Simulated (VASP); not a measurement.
Set up this calculation in VASP 6.6.1, as the native input.

```
Task                   : single point
Functional             : revPBE
Potentials or basis    : VASP PAW PBE potentials, release 64 (C)
Cutoff                 : 520 eV
k mesh                 : 12 × 12 × 3
Occupations            : fermi-dirac, width 0.05 eV
Spin                   : no spin polarisation
Dipole correction      : no
Further INCAR settings : ALGO = Normal; EDIFF = 1e-07; NBANDS = 36
```

The structure of C lies in POSCAR:

```
C
1.0
    2.5051726443      0.0000000000      0.0000000000
   -1.2525863222      2.1695431509      0.0000000000
    0.0000000000      0.0000000000     12.2727733403
C
12
Direct
    0.6666666667      0.3333333333      0.3541700000
    0.3333333333      0.6666666667      0.8541700000
    0.6666666667      0.3333333333      0.1458300000
    0.3333333333      0.6666666667      0.6458300000
    0.6666666667      0.3333333333      0.4791700000
    0.3333333333      0.6666666667      0.9791700000
    0.6666666667      0.3333333333      0.0208300000
    0.3333333333      0.6666666667      0.5208300000
    0.0000000000      0.0000000000      0.8125000000
    0.0000000000      0.0000000000      0.3125000000
    0.0000000000      0.0000000000      0.6875000000
    0.0000000000      0.0000000000      0.1875000000
```

The input as run:

INCAR

```
PREC = Accurate
ENCUT = 520
EDIFF = 1E-7
ISMEAR = -1
SIGMA = 0.05
LREAL = False
LASPH = True
NELM = 100
ALGO = Normal
ISIF = 2
LWAVE = False
LCHARG = False
GGA = RE
NBANDS = 36
```

KPOINTS

```
Automatic mesh
0
Gamma
  12 12 3
```

Potentials or basis: VASP PAW PBE potentials, release 64 (C).

The run is started by

```bash
$ cat potpaw_PBE.64/C/POTCAR > POTCAR
$ mpirun -np 1 vasp_std > vasp.out
```

Results of the run:

* Pressure: 16.7 GPa
* Largest force: 0.343 eV/Å
* Band gap on the k mesh: 4.42 eV (least direct gap 5.35 eV)

Caveat: the stress differs along the axes, from 14 to 22 GPa; the PAW data sets were made with another functional, which shifts forces and pressure a little.

It took 75 s on 1 thread of AMD EPYC 7R13 Processor (Zen 3) (shared host), peak memory 0.18 GiB.
